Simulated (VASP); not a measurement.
# BaSi3 (P1) in VASP: single point with PBE

Aim: the single point of BaSi3 with PBE.

All numbers are computed with VASP 6.6.1; they aren't measurements. Logs are shortened: lines on timing, memory, paths and dates and some standing lists are left out, and cuts for length are marked.

### 1 The cell of the first run

The typed cell holds 4 atoms: a = 4.517 Å, b = 4.453 Å, c = 4.402 Å, α = 89.82°, β = 90.87°, γ = 90.03°.

### 2 Single point, PBE (atoms moved at random and the cell strained at random)

Contents of INCAR:

```
SYSTEM = BaSi3
PREC     = Accurate       ! precision mode
ENCUT    = 520            ! plane-wave cutoff, eV
EDIFF    = 1E-7           ! SCF threshold, eV
ISMEAR   = 0              ! smearing method
SIGMA    = 0.05           ! smearing width, eV
LREAL    = .False.        ! projectors in reciprocal space
LASPH    = .True.         ! aspherical terms in the spheres
NELM     = 60             ! most SCF steps
ALGO     = Normal         ! electronic algorithm
ISIF     = 2              ! what is computed and relaxed
LWAVE    = .False.        ! write WAVECAR
LCHARG   = .True.         ! write CHGCAR
GGA      = PE             ! functional
LELF     = .True.         ! ELF
LVHAR    = .True.       
NBANDS   = 19             ! bands
```

Contents of KPOINTS:

```
Automatic mesh
0
Gamma
  8 8 8
  0 0 0
```

Contents of POSCAR:

```
BaSi3
1.0
    4.5164167373     -0.0013226936     -0.0337185210
   -0.0013226936      4.4531709498      0.0069775073
   -0.0337185210      0.0069775073      4.4023270033
Ba Si
1 3
Direct
    0.0010656897     -0.0048455447      0.0005894820
   -0.0060536656      0.5079855677      0.5008739818
    0.5020399342      0.4983827844      0.0003017776
    0.5029480417     -0.0015228074      0.4982347586
```

Potentials or basis: VASP PAW PBE potentials, release 64 (Ba_sv, Si).

Run with:

```
> cat potpaw_PBE.64/Ba_sv/POTCAR potpaw_PBE.64/Si/POTCAR > POTCAR
> mpirun -np 1 vasp_std > vasp.out
```

OUTCAR:

```text
SYSTEM = BaSi3
   PREC = Accurate
   ENCUT = 520
   EDIFF = 1E-7
   ISMEAR = 0
   LREAL = .False.
   LASPH = .True.
   NELM = 60
   ISIF = 2
   GGA = PE

 ion  position               nearest neighbor table
   1  0.001  0.995  0.001-   2 3.09   2 3.09   4 3.13   4 3.13   3 3.16   4 3.16   3 3.17   2 3.17
                             2 3.18   3 3.18   3 3.18   4 3.19
   2  0.994  0.508  0.501-   1 3.09   1 3.09   3 3.11   4 3.11   1 3.17   1 3.18
   3  0.502  0.498  0.000-   2 3.11   4 3.12   4 3.13   4 3.13   4 3.14   1 3.16   1 3.17   1 3.18
                             1 3.18
   4  0.503  0.998  0.498-   2 3.11   3 3.12   1 3.13   3 3.13   1 3.13   3 3.13   3 3.14   1 3.16
                             1 3.19

  LATTYP: Found a triclinic cell.
 ALAT       =     4.4024616601
 B/A-ratio  =     1.0259130335
 C/A-ratio  =     1.0115196807
 COS(alpha) =     0.0006015666
 COS(beta)  =     0.0031539960
 COS(gamma) =     0.0151245972

  Lattice vectors:

 A1 = (   0.0337185210,  -0.0069775073,  -4.4023270033)
 A2 = (   4.5164167373,  -0.0013226936,  -0.0337185210)
 A3 = (   0.0013226936,  -4.4531709498,  -0.0069775073)

Analysis of symmetry for initial positions (statically):
=====================================================================
 Subroutine PRICEL returns:
 Original cell was already a primitive cell.

 Routine SETGRP: Setting up the symmetry group for a
 triclinic supercell.

 Subroutine GETGRP returns: Found  1 space group operations
 (whereof  1 operations were pure point group operations)
 out of a pool of  2 trial point group operations.

The static configuration has the point symmetry C_1 .

Analysis of symmetry for dynamics (positions and initial velocities):
=====================================================================
 Subroutine PRICEL returns:
 Original cell was already a primitive cell.

 Routine SETGRP: Setting up the symmetry group for a
 triclinic supercell.

 Subroutine GETGRP returns: Found  1 space group operations
 (whereof  1 operations were pure point group operations)
 out of a pool of  2 trial point group operations.

The dynamic configuration has the point symmetry C_1 .

 Subroutine INISYM returns: Found  1 space group operations
 (whereof  1 operations are pure point group operations),
 and found     1 'primitive' translations

----------------------------------------------------------------------------------------

                                     Primitive cell

  volume of cell :      88.5360

  direct lattice vectors                    reciprocal lattice vectors
     4.516416737 -0.001322694 -0.033718521     0.221427145  0.000063112  0.001695866
    -0.001322694  4.453170950  0.006977507     0.000063112  0.224559662 -0.000355434
    -0.033718521  0.006977507  4.402327003     0.001695866 -0.000355434  0.227166147

  length of vectors
     4.516542797  4.453176613  4.402461660     0.221433648  0.224559952  0.227172755

  position of ions in fractional coordinates (direct lattice)
     0.001065690  0.995154455  0.000589482
     0.993946334  0.507985568  0.500873982
     0.502039934  0.498382784  0.000301778
     0.502948042  0.998477193  0.498234759

  ion indices of the primitive-cell ions
   primitive index   ion index
                 1           1
                 2           2
                 3           3
                 4           4

----------------------------------------------------------------------------------------

 KPOINTS: Automatic mesh

Automatic generation of k-mesh.
 Grid dimensions read from file:
 generate k-points for:    8    8    8

 Generating k-lattice:

  Cartesian coordinates                     Fractional coordinates (reciprocal lattice)
     0.027678393  0.000007889  0.000211983     0.125000000  0.000000000  0.000000000
     0.000007889  0.028069958 -0.000044429    -0.000000000  0.125000000  0.000000000
     0.000211983 -0.000044429  0.028395768     0.000000000  0.000000000  0.125000000

  Length of vectors
     0.027679206  0.028069994  0.028396594

  Shift w.r.t. Gamma in fractional coordinates (k-lattice)
     0.000000000  0.000000000  0.000000000

 Subroutine IBZKPT returns following result:
 ===========================================

 Found    260 irreducible k-points:

 Following reciprocal coordinates:
            Coordinates               Weight
  0.000000  0.000000  0.000000      1.000000
  0.125000  0.000000  0.000000      2.000000
  0.250000  0.000000  0.000000      2.000000
  0.375000  0.000000  0.000000      2.000000
  0.500000  0.000000  0.000000      1.000000
  0.000000  0.125000  0.000000      2.000000
[... 16 lines left out ...]
  0.125000  0.375000  0.000000      2.000000
  0.250000  0.375000  0.000000      2.000000
 [... further k-points ...]
   k-points           NKPTS =    260   k-points in BZ     NKDIM =    260   number of bands    NBANDS=     19
   number of dos      NEDOS =    301   number of ions     NIONS =      4
   total plane-waves  NPLWV =  46656
   dimension x,y,z NGX =    36 NGY =   36 NGZ =   36
   dimension x,y,z NGXF=    72 NGYF=   72 NGZF=   72
   ions per type =               1   3
   NGX,Y,Z   is equivalent  to a cutoff of  13.25, 13.44, 13.59 a.u.
   NGXF,Y,Z  is equivalent  to a cutoff of  26.50, 26.88, 27.19 a.u.
 SYSTEM =  BaSi3
   PREC   = accura    normal or accurate (medium, high low for compatibility)
   ISTART =      0    job   : 0-new  1-cont  2-samecut
   ICHARG =      2    charge: 1-file 2-atom 10-const
   ISPIN  =      1    spin polarized calculation?
   LNONCOLLINEAR =      F non collinear calculations
   LSORBIT =      F    spin-orbit coupling
   LASPH  =      T    aspherical Exc in radial PAW
   ENCUT  =  520.0 eV  38.22 Ry    6.18 a.u.   8.40  8.28  8.19*2*pi/ulx,y,z
   NELM   =     60;   NELMIN=  2; NELMDL= -5     # of ELM steps
   EDIFF  = 0.1E-06   stopping-criterion for ELM
   LREAL  =      F    real-space projection
   EDIFFG = 0.1E-05   stopping-criterion for IOM
   NSW    =      0    number of steps for IOM
   IBRION =     -1    ionic relax: 0-MD 1-quasi-New 2-CG
   NFREE  =      0    steps in history (QN), initial steepest desc. (CG)
   ISIF   =      2    stress and relaxation
   ISYM   =      2    0-nonsym 1-usesym 2-fastsym
   POTIM  = 0.5000    time-step for ionic-motion
   TEBEG  =    0.0;   TEEND  =   0.0 temperature during run
   PSTRESS=    0.0 pullay stress
   NELECT =      22.0000    total number of electrons
   NUPDOWN=      -1.0000    fix difference up-down
   EMIN   =  10.00;   EMAX   =-10.00  energy-range for DOS
   EFERMI =   0.00;   METHOD = LEGACY
   ISMEAR =     0;   SIGMA  =   0.05  broadening in eV -4-tet -1-fermi 0-gaus
   EFERMI_NEDOS =   21; number of points for ismear=-14 and -15
   IALGO  =     38    algorithm
   IMIX   =      4    mixing-type and parameters
     AMIX     =   0.40;   BMIX     =  1.00
     AMIX_MAG =   1.60;   BMIX_MAG =  1.00
  volume/ion in A,a.u.               =      22.13       149.37
  Fermi-wavevector in a.u.,A,eV,Ry     =   1.029222  1.944948 14.412629  1.059298
  Thomas-Fermi vector in A             =   2.163259
   LORBIT       =      0    0 simple, 1 ext, 2 COOP (PROOUT), +10 PAW based schemes
   GGA     = PE    functional components
   LHFCALC =     F    Hartree Fock is set to
   AEXX    =    0.0000 exact exchange contribution
   IVDW    =     0    specifies the selected vdW correction
   LEPSILON=     F    determine dielectric tensor
   LRPA    =     F    only Hartree local field effects (RPA)
 non-spin polarized calculation
 Gauss-broadening in eV      SIGMA  =   0.05
  energy-cutoff  :      520.00
  volume of cell :       88.54
 maximum number of plane-waves:      2404
 NGX is ok and might be reduce to    36
   NGX = 17   NGY = 17   NGZ = 17

 number of electron      21.9999999 magnetization

 Free energy of the ion-electron system (eV)
  ---------------------------------------------------
  ext. energy  EPLUGINS =         0.00000000
  ---------------------------------------------------
  free energy    TOTEN  =       -16.53437984 eV

  energy without entropy =      -16.53217955  energy(sigma->0) =      -16.53327969

 E-fermi :   5.4900     XC(G=0): -10.0646

 val. band max:        5.4876266417   @ k =  -0.1250   0.1250   0.1250
 cond. band min:       5.4961879750   @ k =  -0.1250  -0.1250   0.1250
 fundamental gap:      0.0085613333
 Fermi energy:         5.4899570849

 k-point     1 :       0.0000    0.0000    0.0000
  band No.  band energies     occupation
      1     -21.0164      2.00000
      2      -6.5598      2.00000
      3      -6.5339      2.00000
      4      -6.5064      2.00000
      5      -4.4251      2.00000
      6       0.1982      2.00000
[... 11 lines left out ...]
     18       8.6970      0.00000
     19       8.9465      0.00000

 k-point     2 :       0.1250    0.0000    0.0000
  band No.  band energies     occupation
      1     -21.0128      2.00000
      2      -6.7275      2.00000
      3      -6.5226      2.00000
      4      -6.4997      2.00000
      5      -4.1832      2.00000
      6       0.0130      2.00000
[... 11 lines left out ...]
     18       9.2612      0.00000
     19       9.7535      0.00000

 k-point     3 :       0.2500    0.0000    0.0000
  band No.  band energies     occupation
      1     -21.0044      2.00000
      2      -7.0562      2.00000
      3      -6.4954      2.00000
      4      -6.4737      2.00000
      5      -3.6222      2.00000
      6      -0.5365      2.00000
[... 11 lines left out ...]
     18       9.7589      0.00000
     19      10.6609      0.00000

 k-point     4 :       0.3750    0.0000    0.0000
  band No.  band energies     occupation
      1     -20.9958      2.00000
      2      -7.3195      2.00000
      3      -6.4678      2.00000
      4      -6.4467      2.00000
      5      -2.9197      2.00000
      6      -1.3014      2.00000
[... 11 lines left out ...]
     18      10.1516      0.00000
     19      12.1582      0.00000

 k-point     5 :       0.5000    0.0000    0.0000
  band No.  band energies     occupation
      1     -20.9923      2.00000
      2      -7.4165      2.00000
      3      -6.4562      2.00000
      4      -6.4353      2.00000
      5      -2.2259      2.00000
      6      -2.0310      2.00000
[... 11 lines left out ...]
     18      10.5942      0.00000
     19      11.8585      0.00000
[... 334 lines left out ...]
      2      -7.0385      2.00000
      3      -6.6394      2.00000
      4      -6.4586      2.00000
      5      -3.4370      2.00000
      6      -0.3915      2.00000
[... 11 lines left out ...]
     18      10.0903      0.00000
     19      10.4563      0.00000

 k-point    22 :       0.0000    0.3750    0.0000
  band No.  band energies     occupation
      1     -20.9928      2.00000
      2      -7.3343      2.00000
      3      -6.4857      2.00000
      4      -6.4338      2.00000
      5      -2.9003      2.00000
      6      -1.2409      2.00000
[... 11 lines left out ...]
     18      10.1278      0.00000
     19      12.1251      0.00000

 k-point    23 :       0.1250    0.3750    0.0000
  band No.  band energies     occupation
      1     -20.9895      2.00000
      2      -7.3010      2.00000
      3      -6.5987      2.00000
      4      -6.4283      2.00000
      5      -2.7670      2.00000
      6      -1.1852      2.00000
[... 11 lines left out ...]
     18      10.5738      0.00000
     19      11.5501      0.00000

 k-point    24 :       0.2500    0.3750    0.0000
  band No.  band energies     occupation
      1     -20.9817      2.00000
      2      -7.2171      2.00000
      3      -6.8483      2.00000
      4      -6.4056      2.00000
      5      -2.5080      2.00000
      6      -1.0196      2.00000
[... 11 lines left out ...]
     18      10.9887      0.00000
     19      11.8194      0.00000

 [... further k-points ...]

------------------------ aborting loop because EDIFF is reached ----------------------------------------

  FORCE on cell =-STRESS in cart. coord.  units (eV):
  Direction    XX          YY          ZZ          XY          YZ          ZX
  --------------------------------------------------------------------------------------
  -------------------------------------------------------------------------------------
  Total        0.4929665      1.1285149      1.7308680      0.0269463     -0.0679397      0.2908470
  in kB        8.9208915     20.4219942     31.3223844      0.4876291     -1.2294609      5.2632683
  external PRESSURE =      20.2217567 kB  Pullay stress =       0.0000000 kB

 VOLUME and BASIS-vectors are now :
 -----------------------------------------------------------------------------
  energy-cutoff  :      520.00
  volume of cell :       88.54
      direct lattice vectors                 reciprocal lattice vectors
     4.516416737 -0.001322694 -0.033718521     0.221427145  0.000063112  0.001695866
    -0.001322694  4.453170950  0.006977507     0.000063112  0.224559662 -0.000355434
    -0.033718521  0.006977507  4.402327003     0.001695866 -0.000355434  0.227166147

 POSITION                                       TOTAL-FORCE (eV/Angst)
 -----------------------------------------------------------------------------------
      0.00348      4.43160      0.00950         0.096675      0.351757     -0.040349
      4.47152      2.26433      2.17504        -0.203321     -0.224780     -0.003943
      2.26675      2.21872     -0.01212         0.061114     -0.058094      0.015391
      2.25340      4.44920      2.18340         0.045533     -0.068883      0.028902
 -----------------------------------------------------------------------------------
    total drift:                               -0.000041      0.000034     -0.000025

  FREE ENERGIE OF THE ION-ELECTRON SYSTEM (eV)
  ---------------------------------------------------
  free  energy   TOTEN  =       -16.5343798359 eV

  energy  without entropy=      -16.5321795487  energy(sigma->0) =      -16.53327969
```

It took 5.9 min on 1 thread of Intel Xeon 8259CL, shared host; peak memory 0.51 GiB.

What came out:

- Free energy: -16.5344 eV
- Pressure: 2.0 GPa
- Largest force: 0.367 eV/Å
- Band gap on the k mesh: zero (bands 11 and 12 overlap by 1.96 eV)

Forces in eV/Å, atoms in the order of the input:
```
Ba   0.097  0.352 -0.040
Si  -0.203 -0.225 -0.004
Si   0.061 -0.058  0.015
Si   0.046 -0.069  0.029
```

Caveat: the cell differs from its parent crystal (atoms moved at random and the cell strained at random); spin-orbit coupling is left out, which moves the levels of the heavy elements.
